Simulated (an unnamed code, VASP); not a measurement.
**One calculation of LiGe2P3, two programs**

Contents of INCAR:

```
PREC     = Accurate       # precision mode
ENCUT    = 600            # plane-wave cutoff, eV
EDIFF    = 1E-6           # SCF threshold, eV
ISMEAR   = 0              # smearing method
SIGMA    = 0.1            # smearing width, eV
LREAL    = F              # projectors in reciprocal space
LASPH    = T              # aspherical terms in the spheres
NELM     = 100            # most SCF steps
ALGO     = Normal         # electronic algorithm
ISIF     = 3              # what is computed and relaxed
LWAVE    = F              # write WAVECAR
LCHARG   = F              # write CHGCAR
GGA      = PE             # functional
IBRION   = 2              # ionic algorithm
NSW      = 100            # ionic steps
EDIFFG   = -0.01          # ionic threshold
```

File KPOINTS:

```
Automatic mesh
0
Gamma
  6 6 12
```

The input POSCAR:

```
LiGe2P3
1.0
    6.5076832275      0.0000000000      0.0000000000
   -3.2538416138      5.6358189948      0.0000000000
    0.0000000000      0.0000000000      3.4065764611
Li Ge P
1 2 3
Direct
    0.0000000000      0.0000000000      0.0000000000
    0.3333333333      0.6666666667      0.0000000000
    0.6666666667      0.3333333333      0.0000000000
    0.5000000000      0.0000000000      0.5000000000
    0.5000000000      0.5000000000      0.5000000000
    0.0000000000      0.5000000000      0.5000000000
```

Input for the unnamed code:

```yaml
crystal:
  lattice:
    - [6.5076832275, 0.0, 0.0]
    - [-3.2538416138, 5.6358189948, 0.0]
    - [0.0, 0.0, 3.4065764611]
  atoms:
    - { symbol: Li, position: [0.0, 0.0, 0.0] }
    - { symbol: Ge, position: [0.3333333333, 0.6666666667, 0.0] }
    - { symbol: Ge, position: [0.6666666667, 0.3333333333, 0.0] }
    - { symbol: P, position: [0.5, 0.0, 0.5] }
    - { symbol: P, position: [0.5, 0.5, 0.5] }
    - { symbol: P, position: [0.0, 0.5, 0.5] }
basis:
  ecutwfc: 420
kpoints:
  mp_grid: { grid: [6, 6, 12] }
hamiltonian:
  xc: pbe
scf:
  occupations: { method: gaussian, width: 0.1 }
output:
  forces: true
  stress: true
  eigenvalues: true
relax:
  adjacent_minimum: "off"
  f_tol: 0.01
  max_steps: 80
  cell: { stress_tol: 0.05 }
```

Alike in both runs: task relaxation of cell and atoms; functional PBE; k mesh 6 × 6 × 12; occupations gaussian, width 0.1 eV; no spin polarisation.

|  | VASP | unnamed code |
| --- | --- | --- |
| version | VASP 6.6.1 | unnamed code |
| potentials or method | VASP PAW PBE potentials, release 64 (Li_sv, Ge_d, P) | scalar-relativistic, plane waves, PAW |
| plane-wave cutoff (eV) | 600 | 420 |
| valence electrons in the cell | 46 | 46 |

|  | VASP | unnamed code | unnamed code less VASP |
| --- | --- | --- | --- |
| gap on the k mesh at the Fermi level, each at its own relaxed structure (eV) | none | none | - |
| relaxed volume (Å³/atom) | 20.78 | 20.80 | +0.026 |
| relaxed length of the cell vector where the two differ most in proportion (Å) | 6.449 | 6.454 | +0.0045 |

A gap of «none» marks a metal or a gap that the smearing closes.

Noted on VASP's run: the cutoff is under 1.25 times that of the potentials, so the pressure is a little rough.

Run times:

- unnamed code: 26 s of wall time on 1 thread of an Intel Xeon 6975P-C (Granite Rapids), started by `dft run input.yaml --threads 1 --pin off --max-ram 2560MiB --backend cpu --events-out ev --progress --plain --runs-dir out`.

Each run was timed once on a shared host, so it is rough. The unnamed code's time covers its whole relaxation, of 5 steps. The unnamed code was a development build.
